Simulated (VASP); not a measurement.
**BeB2N: single point with PBE**

BeB2N:

```
Be B N
1.0
     1.89997   -1.52240    0.00000
     1.89997    1.52240    0.00000
    -1.14280    0.00000    5.45516
Be B N
1 2 1
Cartesian
  0.0000 0.0000 0.0000
  0.3786 0.7612 2.7276
  0.3786 -0.7612 2.7276
  1.3286 0.0000 2.7276
```

| Property | Result |
| --- | --- |
| Program | VASP 6.6.1 |
| Task | single point |
| Functional | PBE |
| Potentials or basis | VASP PAW PBE potentials, release 64 (Be, B, N) |
| Cutoff | 520 eV |
| k mesh | 8 × 8 × 4 |
| Occupations | gaussian, width 0.1 eV |
| Spin | no spin polarisation |

* Pressure: 141.5 GPa

Stress tensor (GPa, compression positive):
```
228.83   0.00   3.29
  0.00 194.83   0.00
  3.29   0.00   0.94
```

Levels at points of the mesh, in eV from the Fermi level:
```
           k point  band 2  band 3  band 4  band 5  band 6  band 7  band 8  band 9  band 10  band 11
(0.00, 0.00, 0.00)  -17.49  -14.37  -14.01   -6.34    0.11    0.43    2.31    8.50     8.54     8.87
(0.50, 0.00, 0.00)  -18.78  -14.90  -10.64   -3.74   -1.77   -0.48    0.21    3.63     5.43     7.08
(0.50, 0.50, 0.00)  -16.93  -12.96  -11.22   -7.75   -3.07    0.42    2.96    4.58     5.13     5.61
(0.00, 0.00, 0.50)  -17.49  -14.37  -14.09   -5.25   -2.67    2.00    2.30    6.55     9.03     9.52
(0.50, 0.00, 0.50)  -18.78  -14.90  -10.68   -3.78   -1.48   -0.79    1.88    2.29     4.74     6.25
(0.50, 0.50, 0.50)  -16.93  -12.96  -11.22   -7.74   -3.17    0.72    2.35    4.19     5.84     7.42
```

Wall time 49 s on 1 thread of AMD EPYC 7R13, with other jobs on the host, peak memory 0.13 GiB.
